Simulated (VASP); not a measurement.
Set up this calculation in VASP 6.6.1, as the native input.

```
Task                   : single point
Functional             : PBE
Dispersion             : D4
Potentials or basis    : VASP PAW PBE potentials, release 64 (Rh_pv)
Cutoff                 : 400 eV
k mesh                 : 6 × 6 × 1
Occupations            : methfessel-paxton, width 0.1 eV
Spin                   : no spin polarisation
Dipole correction      : yes
Further INCAR settings : ALGO = Normal; EDIFF = 1e-06; NBANDS = 38; NELMDL = -8
```

The structure of Rh lies in POSCAR:

```
Rh
1.0
    2.6839652093      0.0000000000      0.0000000000
    0.0000000000      2.6839652093      0.0000000000
    0.0000000000      0.0000000000     21.6935500000
Rh
4
Direct
    0.0000000000      0.0000000000      0.3687732068
    0.5000000000      0.5000000000      0.4562577356
    1.0000000000      0.0000000000      0.5437422644
    0.5000000000      0.5000000000      0.6312267932
```

The input as run:

INCAR

```
PREC = Accurate ; ENCUT = 400
EDIFF = 1E-6 ; ISMEAR = 1
SIGMA = 0.1 ; LREAL = False
LASPH = True ; NELM = 120
ALGO = Normal ; ISIF = 2
LWAVE = False ; LCHARG = False
LDIPOL = True ; IDIPOL = 3
DIPOL = 0.5 0.5 0.500 ; GGA = PE
IVDW = 13 ; NBANDS = 38
GGA_COMPAT = False ; NELMDL = -8
```

KPOINTS

```
regular mesh
0
Gamma
  6 6 1
```

Potentials or basis: VASP PAW PBE potentials, release 64 (Rh_pv).

Command:

```console
$ cat potpaw_PBE.64/Rh_pv/POTCAR > POTCAR
$ mpirun -np 1 vasp_std > vasp.out
```

It gave:

The largest force is 0.665 eV/Å, the band gap on the k mesh is zero (bands 30 and 31 overlap by 1.42 eV) and the dispersion energy per atom is -0.641 eV.

Caveat: the k points lie up to 0.39 Å⁻¹ apart, too coarse for converged energies and pressures of a metal.

Wall time 65 s on 1 thread of AMD EPYC (Zen 3), on a shared host, peak memory 0.18 GiB.
